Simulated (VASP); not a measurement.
# KNaF2 (R-3m) in VASP: further runs

KNaF2 is run at these levels: PBE; tasks: single point, relaxation of cell and atoms.

Everything below comes from runs of VASP 6.6.1. Logs are shortened: lines on timing, memory, paths and dates and some standing lists are left out, and cuts for length are marked.

## (1) The cell of the first run

Symmetry: R-3m, No. 166, trigonal system. Conventional cell: a = 3.568 Å, b = 3.568 Å, c = 17.711 Å, α = 90.00°, β = 90.00°, γ = 120.00°. K (site symmetry -3m) has 6 F at 2.64 Å and 6 K at 3.57 Å and 6 Na at 3.60 Å within 3.6 Å. Within 3.2 Å of Na (site symmetry -3m) lie 6 F at 2.44 Å. Within 3.4 Å of F (site symmetry 3m) lie 3 Na at 2.44 Å and 3 K at 2.64 Å and 3 F at 3.32 Å.

## (2) Single point, PBE

Contents of INCAR:

```
PREC = Accurate
ENCUT = 520
EDIFF = 1E-6
ISMEAR = 0
SIGMA = 0.02
LREAL = F
LASPH = T
NELM = 100
ALGO = Normal
ISIF = 2
LWAVE = F
LCHARG = F
GGA = PE
NBANDS = 23
```

Contents of KPOINTS:

```
regular mesh
0
Gamma
  9 9 9
```

Contents of POSCAR:

```
KNaF2
1.0
    1.7838844483      1.0299261664      5.9038045153
   -1.7838844483      1.0299261664      5.9038045153
    0.0000000000     -2.0598523329      5.9038045153
K Na F
1 1 2
Direct
    0.5000000000      0.5000000000      0.5000000000
    0.0000000000      0.0000000000      0.0000000000
    0.7400115906      0.7400115906      0.7400115906
    0.2599884094      0.2599884094      0.2599884094
```

Potentials or basis: VASP PAW PBE potentials, release 64 (K_sv, Na_pv, F).

Launch:

```
$ cat potpaw_PBE.64/K_sv/POTCAR potpaw_PBE.64/Na_pv/POTCAR potpaw_PBE.64/F/POTCAR > POTCAR
$ mpirun -np 1 vasp_std > vasp.out
```

OUTCAR:

```text
PREC = Accurate
   ENCUT = 520
   EDIFF = 1E-6
   ISMEAR = 0
   LREAL = F
   LASPH = T
   NELM = 100
   ISIF = 2
   GGA = PE

 ion  position               nearest neighbor table
   1  0.500  0.500  0.500-   4 2.64   4 2.64   3 2.64   3 2.64   4 2.64   3 2.64
   2  0.000  0.000  0.000-
   3  0.740  0.740  0.740-   1 2.64   1 2.64   1 2.64
   4  0.260  0.260  0.260-   1 2.64   1 2.64   1 2.64

  LATTYP: Found a trigonal (rhomboedric) cell.
 ALAT       =     6.2528313097
 COS(alpha) =     0.8372166395

  Lattice vectors:

 A1 = (   1.7838844483,   1.0299261664,   5.9038045153)
 A2 = (  -1.7838844483,   1.0299261664,   5.9038045153)
 A3 = (   0.0000000000,  -2.0598523329,   5.9038045153)

Analysis of symmetry for initial positions (statically):
=====================================================================
 Subroutine PRICEL returns:
 Original cell was already a primitive cell.

 Routine SETGRP: Setting up the symmetry group for a
 trigonal (rhombohedral) supercell.

 Subroutine GETGRP returns: Found 12 space group operations
 (whereof 12 operations were pure point group operations)
 out of a pool of 12 trial point group operations.

The static configuration has the point symmetry D_3d.

Analysis of symmetry for dynamics (positions and initial velocities):
=====================================================================
 Subroutine PRICEL returns:
 Original cell was already a primitive cell.

 Routine SETGRP: Setting up the symmetry group for a
 trigonal (rhombohedral) supercell.

 Subroutine GETGRP returns: Found 12 space group operations
 (whereof 12 operations were pure point group operations)
 out of a pool of 12 trial point group operations.

The dynamic configuration has the point symmetry D_3d.

 Subroutine INISYM returns: Found 12 space group operations
 (whereof 12 operations are pure point group operations),
 and found     1 'primitive' translations

----------------------------------------------------------------------------------------

                                     Primitive cell

  volume of cell :      65.0813

  direct lattice vectors                    reciprocal lattice vectors
     1.783884448  1.029926166  5.903804515     0.280287213  0.161823898  0.056460767
    -1.783884448  1.029926166  5.903804515    -0.280287213  0.161823898  0.056460767
     0.000000000 -2.059852333  5.903804515     0.000000000 -0.323647796  0.056460767

  length of vectors
     6.252831310  6.252831310  6.252831310     0.328535712  0.328535712  0.328535712

  position of ions in fractional coordinates (direct lattice)
     0.500000000  0.500000000  0.500000000
     0.000000000  0.000000000  0.000000000
     0.740011591  0.740011591  0.740011591
     0.259988409  0.259988409  0.259988409

  ion indices of the primitive-cell ions
   primitive index   ion index
                 1           1
                 2           2
                 3           3
                 4           4

----------------------------------------------------------------------------------------

 KPOINTS: regular mesh

Automatic generation of k-mesh.
 Grid dimensions read from file:
 generate k-points for:    9    9    9

 Generating k-lattice:

  Cartesian coordinates                     Fractional coordinates (reciprocal lattice)
     0.031143024  0.017980433  0.006273419     0.111111111 -0.000000000  0.000000000
    -0.031143024  0.017980433  0.006273419    -0.000000000  0.111111111  0.000000000
     0.000000000 -0.035960866  0.006273419     0.000000000  0.000000000  0.111111111

  Length of vectors
     0.036503968  0.036503968  0.036503968

  Shift w.r.t. Gamma in fractional coordinates (k-lattice)
     0.000000000  0.000000000  0.000000000

 Subroutine IBZKPT returns following result:
 ===========================================

 Found     85 irreducible k-points:

 Following reciprocal coordinates:
            Coordinates               Weight
  0.000000  0.000000  0.000000      1.000000
  0.111111  0.000000  0.000000      6.000000
  0.222222  0.000000  0.000000      6.000000
  0.333333 -0.000000  0.000000      6.000000
  0.444444  0.000000  0.000000      6.000000
  0.111111  0.111111  0.000000      6.000000
[... 16 lines left out ...]
 -0.333333  0.333333  0.000000      6.000000
  0.444444  0.444444  0.000000      6.000000
 [... further k-points ...]
   k-points           NKPTS =     85   k-points in BZ     NKDIM =     85   number of bands    NBANDS=     23
   number of dos      NEDOS =    301   number of ions     NIONS =      4
   total plane-waves  NPLWV = 110592
   dimension x,y,z NGX =    48 NGY =   48 NGZ =   48
   dimension x,y,z NGXF=    96 NGYF=   96 NGZF=   96
   ions per type =               1   1   2
   NGX,Y,Z   is equivalent  to a cutoff of  12.76, 12.76, 12.76 a.u.
   NGXF,Y,Z  is equivalent  to a cutoff of  25.52, 25.52, 25.52 a.u.
 SYSTEM =  unknown system
   PREC   = accura    normal or accurate (medium, high low for compatibility)
   ISTART =      0    job   : 0-new  1-cont  2-samecut
   ICHARG =      2    charge: 1-file 2-atom 10-const
   ISPIN  =      1    spin polarized calculation?
   LNONCOLLINEAR =      F non collinear calculations
   LSORBIT =      F    spin-orbit coupling
   LASPH  =      T    aspherical Exc in radial PAW
   ENCUT  =  520.0 eV  38.22 Ry    6.18 a.u.  11.63 11.63 11.63*2*pi/ulx,y,z
   NELM   =    100;   NELMIN=  2; NELMDL= -5     # of ELM steps
   EDIFF  = 0.1E-05   stopping-criterion for ELM
   LREAL  =      F    real-space projection
   EDIFFG = 0.1E-04   stopping-criterion for IOM
   NSW    =      0    number of steps for IOM
   IBRION =     -1    ionic relax: 0-MD 1-quasi-New 2-CG
   NFREE  =      0    steps in history (QN), initial steepest desc. (CG)
   ISIF   =      2    stress and relaxation
   ISYM   =      2    0-nonsym 1-usesym 2-fastsym
   POTIM  = 0.5000    time-step for ionic-motion
   TEBEG  =    0.0;   TEEND  =   0.0 temperature during run
   PSTRESS=    0.0 pullay stress
   NELECT =      30.0000    total number of electrons
   NUPDOWN=      -1.0000    fix difference up-down
   EMIN   =  10.00;   EMAX   =-10.00  energy-range for DOS
   EFERMI =   0.00;   METHOD = LEGACY
   ISMEAR =     0;   SIGMA  =   0.02  broadening in eV -4-tet -1-fermi 0-gaus
   EFERMI_NEDOS =   21; number of points for ismear=-14 and -15
   IALGO  =     38    algorithm
   IMIX   =      4    mixing-type and parameters
     AMIX     =   0.40;   BMIX     =  1.00
     AMIX_MAG =   1.60;   BMIX_MAG =  1.00
  volume/ion in A,a.u.               =      16.27       109.80
  Fermi-wavevector in a.u.,A,eV,Ry     =   1.264629  2.389803 21.759624  1.599287
  Thomas-Fermi vector in A             =   2.397925
   LORBIT       =      0    0 simple, 1 ext, 2 COOP (PROOUT), +10 PAW based schemes
   GGA     = PE    functional components
   LHFCALC =     F    Hartree Fock is set to
   AEXX    =    0.0000 exact exchange contribution
   IVDW    =     0    specifies the selected vdW correction
   LEPSILON=     F    determine dielectric tensor
   LRPA    =     F    only Hartree local field effects (RPA)
 non-spin polarized calculation
 Gauss-broadening in eV      SIGMA  =   0.02
  energy-cutoff  :      520.00
  volume of cell :       65.08
 maximum number of plane-waves:      1780
   NGX = 23   NGY = 23   NGZ = 23

 number of electron      29.9999996 magnetization

 Free energy of the ion-electron system (eV)
  ---------------------------------------------------
  ext. energy  EPLUGINS =         0.00000000
  ---------------------------------------------------
  free energy    TOTEN  =       -16.72193252 eV

  energy without entropy =      -16.72193252  energy(sigma->0) =      -16.72193252

 E-fermi :  -2.4783     XC(G=0):  -8.5759

 val. band max:       -2.5598691904   @ k =   0.0000   0.0000   0.0000
 cond. band min:       3.3577462006   @ k =   0.0000   0.0000   0.0000
 fundamental gap:      5.9176153910
 Fermi energy:        -2.4782592282

 k-point     1 :       0.0000    0.0000    0.0000
  band No.  band energies     occupation
      1     -28.8318      2.00000
      2     -22.1839      2.00000
      3     -21.9356      2.00000
      4     -21.9356      2.00000
      5     -21.4227      2.00000
      6     -21.2120      2.00000
[... 15 lines left out ...]
     22      10.5685      0.00000
     23      11.4296      0.00000

 k-point     2 :       0.1111    0.0000    0.0000
  band No.  band energies     occupation
      1     -28.8201      2.00000
      2     -22.1676      2.00000
      3     -21.9724      2.00000
      4     -21.9370      2.00000
      5     -21.3878      2.00000
      6     -21.2219      2.00000
[... 15 lines left out ...]
     22      10.5874      0.00000
     23      11.5065      0.00000

 k-point     3 :       0.2222    0.0000    0.0000
  band No.  band energies     occupation
      1     -28.7902      2.00000
      2     -22.1306      2.00000
      3     -22.0426      2.00000
      4     -21.9405      2.00000
      5     -21.3217      2.00000
      6     -21.2434      2.00000
[... 15 lines left out ...]
     22      10.6422      0.00000
     23      11.7745      0.00000

 k-point     4 :       0.3333   -0.0000    0.0000
  band No.  band energies     occupation
      1     -28.7558      2.00000
      2     -22.1419      2.00000
      3     -22.0460      2.00000
      4     -21.9445      2.00000
      5     -21.3326      2.00000
      6     -21.2054      2.00000
[... 15 lines left out ...]
     22      10.9259      0.00000
     23      12.0228      0.00000

 k-point     5 :       0.4444    0.0000    0.0000
  band No.  band energies     occupation
      1     -28.7331      2.00000
      2     -22.1752      2.00000
      3     -22.0104      2.00000
      4     -21.9471      2.00000
      5     -21.3738      2.00000
      6     -21.1585      2.00000
[... 15 lines left out ...]
     22      11.6712      0.00000
     23      12.1569      0.00000

 k-point     6 :       0.1111    0.1111    0.0000
  band No.  band energies     occupation
      1     -28.8201      2.00000
      2     -22.1669      2.00000
      3     -21.9726      2.00000
      4     -21.9370      2.00000
      5     -21.3917      2.00000
      6     -21.2183      2.00000
[... 15 lines left out ...]
     22      10.5788      0.00000
     23      11.5928      0.00000

 k-point     7 :       0.2222    0.1111    0.0000
  band No.  band energies     occupation
      1     -28.7992      2.00000
      2     -22.1381      2.00000
      3     -22.0262      2.00000
      4     -21.9409      2.00000
      5     -21.3407      2.00000
      6     -21.2353      2.00000
[... 353 lines left out ...]
     22      10.9160      0.00000
     23      12.0648      0.00000

 k-point    21 :       0.4444    0.3333    0.0000
  band No.  band energies     occupation
      1     -28.7384      2.00000
      2     -22.1543      2.00000
      3     -22.0314      2.00000
      4     -21.9609      2.00000
      5     -21.3142      2.00000
      6     -21.2058      2.00000
[... 15 lines left out ...]
     22      11.5135      0.00000
     23      11.8223      0.00000

 k-point    22 :      -0.4444    0.3333    0.0000
  band No.  band energies     occupation
      1     -28.7231      2.00000
      2     -22.1319      2.00000
      3     -22.0349      2.00000
      4     -21.9974      2.00000
      5     -21.2819      2.00000
      6     -21.2167      2.00000
[... 15 lines left out ...]
     22      11.4716      0.00000
     23      12.3305      0.00000

 k-point    23 :      -0.3333    0.3333    0.0000
  band No.  band energies     occupation
      1     -28.7171      2.00000
      2     -22.0829      2.00000
      3     -22.0828      2.00000
      4     -22.0063      2.00000
      5     -21.2446      2.00000
      6     -21.2446      2.00000
[... 15 lines left out ...]
     22      11.0722      0.00000
     23      12.0566      0.00000

 k-point    24 :       0.4444    0.4444    0.0000
  band No.  band energies     occupation
      1     -28.7330      2.00000
      2     -22.1823      2.00000
      3     -22.0105      2.00000
      4     -21.9471      2.00000
      5     -21.3405      2.00000
      6     -21.1851      2.00000
[... 15 lines left out ...]
     22      11.5982      0.00000
     23      11.6874      0.00000

 [... further k-points ...]

------------------------ aborting loop because EDIFF is reached ----------------------------------------

  FORCE on cell =-STRESS in cart. coord.  units (eV):
  Direction    XX          YY          ZZ          XY          YZ          ZX
  --------------------------------------------------------------------------------------
  -------------------------------------------------------------------------------------
  Total       -0.0217957     -0.0217957     -0.0006284      0.0000000      0.0000000      0.0000000
  in kB       -0.5365683     -0.5365683     -0.0154704      0.0000000      0.0000000      0.0000000
  external PRESSURE =      -0.3628690 kB  Pullay stress =       0.0000000 kB

 VOLUME and BASIS-vectors are now :
 -----------------------------------------------------------------------------
  energy-cutoff  :      520.00
  volume of cell :       65.08
      direct lattice vectors                 reciprocal lattice vectors
     1.783884448  1.029926166  5.903804515     0.280287213  0.161823898  0.056460767
    -1.783884448  1.029926166  5.903804515    -0.280287213  0.161823898  0.056460767
     0.000000000 -2.059852333  5.903804515     0.000000000 -0.323647796  0.056460767

 POSITION                                       TOTAL-FORCE (eV/Angst)
 -----------------------------------------------------------------------------------
      0.00000     -0.00000      8.85571         0.000000      0.000000     -0.000000
      0.00000      0.00000      0.00000        -0.000000      0.000000     -0.000000
      0.00000     -0.00000     13.10665        -0.000000      0.000000     -0.017990
      0.00000     -0.00000      4.60476        -0.000000     -0.000000      0.017990
 -----------------------------------------------------------------------------------
    total drift:                                0.000000      0.000000     -0.000000

  FREE ENERGIE OF THE ION-ELECTRON SYSTEM (eV)
  ---------------------------------------------------
  free  energy   TOTEN  =       -16.7219325201 eV

  energy  without entropy=      -16.7219325201  energy(sigma->0) =      -16.72193252
```

Wall time 3.4 min (1 thread of AMD EPYC 9R45 (Zen 5), shared host); peak memory 0.36 GiB.

Results:

```
Free energy            : -16.7219 eV
Pressure               : 0.0 GPa
Largest force          : 0.018 eV/Å
Band gap on the k mesh : 5.92 eV
```

Forces on the atoms (eV/Å):
```
K    0.000  0.000  0.000
Na   0.000  0.000  0.000
F    0.000  0.000 -0.018
F    0.000  0.000  0.018
```

Levels at points of the mesh, in eV from the valence-band top:
| k point | band 12 | band 13 | band 14 | band 15 | band 16 | band 17 | band 18 | band 19 |
| --- | --- | --- | --- | --- | --- | --- | --- | --- |
| (0.00, 0.00, 0.00) | -0.32 | -0.04 | -0.04 | 0.00 | 5.92 | 9.15 | 10.25 | 11.29 |

(Part 1 of 3 ends here.)
